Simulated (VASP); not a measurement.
# FrI (Fm-3m) in VASP: notebook, part 3 of 3

VASP 6.6.1. Earlier steps stand in the parts before.

## (6) Single point, PBE

This run uses another cell than the first one, of 73.60 Å³/atom.

Contents of INCAR:

```
PREC     = Accurate       # precision mode
ENCUT    = 500            # plane-wave cutoff, eV
EDIFF    = 1E-6           # SCF threshold, eV
ISMEAR   = 0              # smearing method
SIGMA    = 0.05           # smearing width, eV
LREAL    = F              # projectors in reciprocal space
LASPH    = T              # aspherical terms in the spheres
NELM     = 120            # most SCF steps
ALGO     = Normal         # electronic algorithm
ISIF     = 2              # what is computed and relaxed
LWAVE    = F              # write WAVECAR
LCHARG   = F              # write CHGCAR
GGA      = PE             # functional
NBANDS   = 15             # bands
GGA_COMPAT= F
```

Contents of KPOINTS:

```
regular mesh
0
Gamma
  4 4 4
```

Contents of POSCAR:

```
FrI
1.0
    0.0000000000      4.1907582127      4.1907582127
    4.1907582127      0.0000000000      4.1907582127
    4.1907582127      4.1907582127      0.0000000000
Fr I
1 1
Direct
    0.5000000000      0.5000000000      0.5000000000
    0.0000000000      0.0000000000      0.0000000000
```

Potentials or basis: VASP PAW PBE potentials, release 64 (Fr_sv, I).

Run with:

```bash
> cat potpaw_PBE.64/Fr_sv/POTCAR potpaw_PBE.64/I/POTCAR > POTCAR
> mpirun -np 1 vasp_std > vasp.out
```

OUTCAR:

```text
PREC = Accurate
   ENCUT = 500
   EDIFF = 1E-6
   ISMEAR = 0
   LREAL = F
   LASPH = T
   NELM = 120
   ISIF = 2
   GGA = PE

 ion  position               nearest neighbor table
   1  0.500  0.500  0.500-
   2  0.000  0.000  0.000-

  LATTYP: Found a face centered cubic cell.
 ALAT       =     8.3815164254

  Lattice vectors:

 A1 = (   0.0000000000,   4.1907582127,   4.1907582127)
 A2 = (   4.1907582127,   0.0000000000,   4.1907582127)
 A3 = (   4.1907582127,   4.1907582127,   0.0000000000)

Analysis of symmetry for initial positions (statically):
=====================================================================
 Subroutine PRICEL returns:
 Original cell was already a primitive cell.

 Routine SETGRP: Setting up the symmetry group for a
 face centered cubic supercell.

 Subroutine GETGRP returns: Found 48 space group operations
 (whereof 48 operations were pure point group operations)
 out of a pool of 48 trial point group operations.

The static configuration has the point symmetry O_h .

Analysis of symmetry for dynamics (positions and initial velocities):
=====================================================================
 Subroutine PRICEL returns:
 Original cell was already a primitive cell.

 Routine SETGRP: Setting up the symmetry group for a
 face centered cubic supercell.

 Subroutine GETGRP returns: Found 48 space group operations
 (whereof 48 operations were pure point group operations)
 out of a pool of 48 trial point group operations.

The dynamic configuration has the point symmetry O_h .

 Subroutine INISYM returns: Found 48 space group operations
 (whereof 48 operations are pure point group operations),
 and found     1 'primitive' translations

----------------------------------------------------------------------------------------

                                     Primitive cell

  volume of cell :     147.2000

  direct lattice vectors                    reciprocal lattice vectors
     0.000000000  4.190758213  4.190758213    -0.119310152  0.119310152  0.119310152
     4.190758213  0.000000000  4.190758213     0.119310152 -0.119310152  0.119310152
     4.190758213  4.190758213  0.000000000     0.119310152  0.119310152 -0.119310152

  length of vectors
     5.926627101  5.926627101  5.926627101     0.206651245  0.206651245  0.206651245

  position of ions in fractional coordinates (direct lattice)
     0.500000000  0.500000000  0.500000000
     0.000000000  0.000000000  0.000000000

  ion indices of the primitive-cell ions
   primitive index   ion index
                 1           1
                 2           2

----------------------------------------------------------------------------------------

 KPOINTS: regular mesh

Automatic generation of k-mesh.
 Grid dimensions read from file:
 generate k-points for:    4    4    4

 Generating k-lattice:

  Cartesian coordinates                     Fractional coordinates (reciprocal lattice)
    -0.029827538  0.029827538  0.029827538     0.250000000  0.000000000  0.000000000
     0.029827538 -0.029827538  0.029827538     0.000000000  0.250000000  0.000000000
     0.029827538  0.029827538 -0.029827538     0.000000000  0.000000000  0.250000000

  Length of vectors
     0.051662811  0.051662811  0.051662811

  Shift w.r.t. Gamma in fractional coordinates (k-lattice)
     0.000000000  0.000000000  0.000000000

 Subroutine IBZKPT returns following result:
 ===========================================

 Found      8 irreducible k-points:

 Following reciprocal coordinates:
            Coordinates               Weight
  0.000000  0.000000  0.000000      1.000000
  0.250000  0.000000  0.000000      8.000000
  0.500000  0.000000  0.000000      4.000000
  0.250000  0.250000  0.000000      6.000000
  0.500000  0.250000  0.000000     24.000000
 -0.250000  0.250000  0.000000     12.000000
  0.500000  0.500000  0.000000      3.000000
 -0.250000  0.500000  0.250000      6.000000
   k-points           NKPTS =      8   k-points in BZ     NKDIM =      8   number of bands    NBANDS=     15
   number of dos      NEDOS =    301   number of ions     NIONS =      2
   total plane-waves  NPLWV = 110592
   dimension x,y,z NGX =    48 NGY =   48 NGZ =   48
   dimension x,y,z NGXF=    96 NGYF=   96 NGZF=   96
   ions per type =               1   1
   NGX,Y,Z   is equivalent  to a cutoff of  13.46, 13.46, 13.46 a.u.
   NGXF,Y,Z  is equivalent  to a cutoff of  26.93, 26.93, 26.93 a.u.
 SYSTEM =  unknown system
   PREC   = accura    normal or accurate (medium, high low for compatibility)
   ISTART =      0    job   : 0-new  1-cont  2-samecut
   ICHARG =      2    charge: 1-file 2-atom 10-const
   ISPIN  =      1    spin polarized calculation?
   LNONCOLLINEAR =      F non collinear calculations
   LSORBIT =      F    spin-orbit coupling
   LASPH  =      T    aspherical Exc in radial PAW
   ENCUT  =  500.0 eV  36.75 Ry    6.06 a.u.  10.81 10.81 10.81*2*pi/ulx,y,z
   NELM   =    120;   NELMIN=  2; NELMDL= -5     # of ELM steps
   EDIFF  = 0.1E-05   stopping-criterion for ELM
   LREAL  =      F    real-space projection
   EDIFFG = 0.1E-04   stopping-criterion for IOM
   NSW    =      0    number of steps for IOM
   IBRION =     -1    ionic relax: 0-MD 1-quasi-New 2-CG
   NFREE  =      0    steps in history (QN), initial steepest desc. (CG)
   ISIF   =      2    stress and relaxation
   ISYM   =      2    0-nonsym 1-usesym 2-fastsym
   POTIM  = 0.5000    time-step for ionic-motion
   TEBEG  =    0.0;   TEEND  =   0.0 temperature during run
   PSTRESS=    0.0 pullay stress
   NELECT =      16.0000    total number of electrons
   NUPDOWN=      -1.0000    fix difference up-down
   EMIN   =  10.00;   EMAX   =-10.00  energy-range for DOS
   EFERMI =   0.00;   METHOD = LEGACY
   ISMEAR =     0;   SIGMA  =   0.05  broadening in eV -4-tet -1-fermi 0-gaus
   EFERMI_NEDOS =   21; number of points for ismear=-14 and -15
   IALGO  =     38    algorithm
   IMIX   =      4    mixing-type and parameters
     AMIX     =   0.40;   BMIX     =  1.00
     AMIX_MAG =   1.60;   BMIX_MAG =  1.00
  volume/ion in A,a.u.               =      73.60       496.68
  Fermi-wavevector in a.u.,A,eV,Ry     =   0.781290  1.476424  8.305186  0.610414
  Thomas-Fermi vector in A             =   1.884777
   LORBIT       =      0    0 simple, 1 ext, 2 COOP (PROOUT), +10 PAW based schemes
   GGA     = PE    functional components
   LHFCALC =     F    Hartree Fock is set to
   AEXX    =    0.0000 exact exchange contribution
   IVDW    =     0    specifies the selected vdW correction
   LEPSILON=     F    determine dielectric tensor
   LRPA    =     F    only Hartree local field effects (RPA)
 non-spin polarized calculation
 Gauss-broadening in eV      SIGMA  =   0.05
  energy-cutoff  :      500.00
  volume of cell :      147.20
 maximum number of plane-waves:      3759
 NGX is ok and might be reduce to    48
   NGX = 21   NGY = 21   NGZ = 21

 number of electron      16.0000000 magnetization

 Free energy of the ion-electron system (eV)
  ---------------------------------------------------
  ext. energy  EPLUGINS =         0.00000000
  ---------------------------------------------------
  free energy    TOTEN  =        -5.20844981 eV

  energy without entropy =       -5.20844981  energy(sigma->0) =       -5.20844981

 E-fermi :  -1.0454     XC(G=0):  -6.1279

 val. band max:       -1.2843682382   @ k =   0.0000   0.0000   0.0000
 cond. band min:       2.0070358126   @ k =   0.0000   0.0000   0.0000
 fundamental gap:      3.2914040508
 Fermi energy:        -1.0454156770

 k-point     1 :       0.0000    0.0000    0.0000
  band No.  band energies     occupation
      1     -23.5459      2.00000
      2     -11.3455      2.00000
      3      -7.2876      2.00000
      4      -7.2876      2.00000
      5      -7.2876      2.00000
      6      -1.2844      2.00000
      7      -1.2844      2.00000
      8      -1.2844      2.00000
      9       2.0070      0.00000
     10       4.4197      0.00000
     11       4.4197      0.00000
     12       4.4197      0.00000
     13       4.9645      0.00000
     14       4.9645      0.00000
[... 113 lines left out ...]
      2     -11.3333      2.00000
      3      -7.3675      2.00000
      4      -7.3675      2.00000
      5      -7.2889      2.00000
      6      -1.5764      2.00000
      7      -1.4166      2.00000
      8      -1.4166      2.00000
      9       4.3284      0.00000
     10       4.3284      0.00000
     11       4.5167      0.00000
     12       5.1242      0.00000
     13       6.8286      0.00000
     14       6.9280      0.00000
     15       7.1746      0.00000

------------------------ aborting loop because EDIFF is reached ----------------------------------------

  FORCE on cell =-STRESS in cart. coord.  units (eV):
  Direction    XX          YY          ZZ          XY          YZ          ZX
  --------------------------------------------------------------------------------------
  -------------------------------------------------------------------------------------
  Total       -0.7162900     -0.7162900     -0.7162900     -0.0000000     -0.0000000     -0.0000000
  in kB       -7.7963560     -7.7963560     -7.7963560     -0.0000000     -0.0000000     -0.0000000
  external PRESSURE =      -7.7963560 kB  Pullay stress =       0.0000000 kB

 VOLUME and BASIS-vectors are now :
 -----------------------------------------------------------------------------
  energy-cutoff  :      500.00
  volume of cell :      147.20
      direct lattice vectors                 reciprocal lattice vectors
     0.000000000  4.190758213  4.190758213    -0.119310152  0.119310152  0.119310152
     4.190758213  0.000000000  4.190758213     0.119310152 -0.119310152  0.119310152
     4.190758213  4.190758213  0.000000000     0.119310152  0.119310152 -0.119310152

 POSITION                                       TOTAL-FORCE (eV/Angst)
 -----------------------------------------------------------------------------------
      4.19076      4.19076      4.19076        -0.000000      0.000000     -0.000000
      0.00000      0.00000      0.00000         0.000000     -0.000000      0.000000
 -----------------------------------------------------------------------------------
    total drift:                               -0.000000     -0.000000     -0.000000

  FREE ENERGIE OF THE ION-ELECTRON SYSTEM (eV)
  ---------------------------------------------------
  free  energy   TOTEN  =        -5.2084498098 eV

  energy  without entropy=       -5.2084498098  energy(sigma->0) =       -5.20844981
```

It took 33 s on 1 thread of Intel Xeon 8259CL, shared host; peak memory 0.33 GiB.

What came out:

- Free energy: -5.2084 eV
- Pressure: -0.8 GPa
- Band gap on the k mesh: 3.29 eV

Levels at points of the mesh, in eV from the valence-band top:
```csv
k point,band 6,band 7,band 8,band 9,band 10,band 11
"(0.00, 0.00, 0.00)",0.00,0.00,0.00,3.29,5.70,5.70
"(0.50, 0.00, 0.00)",-0.56,-0.21,-0.21,5.64,5.76,7.15
"(0.50, 0.50, 0.00)",-0.18,-0.06,-0.06,4.65,5.07,6.87
```

Caveat: spin-orbit coupling is left out, which moves the levels of the heavy elements.

## (7) The runs side by side

| cell | gap on the mesh (eV) | pressure (GPa) |
| --- | --- | --- |
| a = 5.657 Å, angles 60.0°, 2 atoms | 3.52 | 0.0 |
| a = 5.718 Å, angles 60.0°, 2 atoms | 3.47 | -0.2 |
| a = 5.816 Å, angles 60.0°, 2 atoms | 3.38 | -0.5 |
| a = 5.916 Å, angles 60.0°, 2 atoms | 3.30 | -0.8 |
| a = 5.927 Å, angles 60.0°, 2 atoms | 3.29 | -0.8 |

Alike in all rows: task single point; level PBE; potentials or basis VASP PAW PBE potentials, release 64 (Fr_sv, I); no spin polarisation; k mesh 4 × 4 × 4; cutoff (eV) 500; smearing gaussian 0.05 eV.

Caveats: spin-orbit coupling is left out, which moves the levels of the heavy elements.

Absolute energies hang on the potentials; compare differences alone.
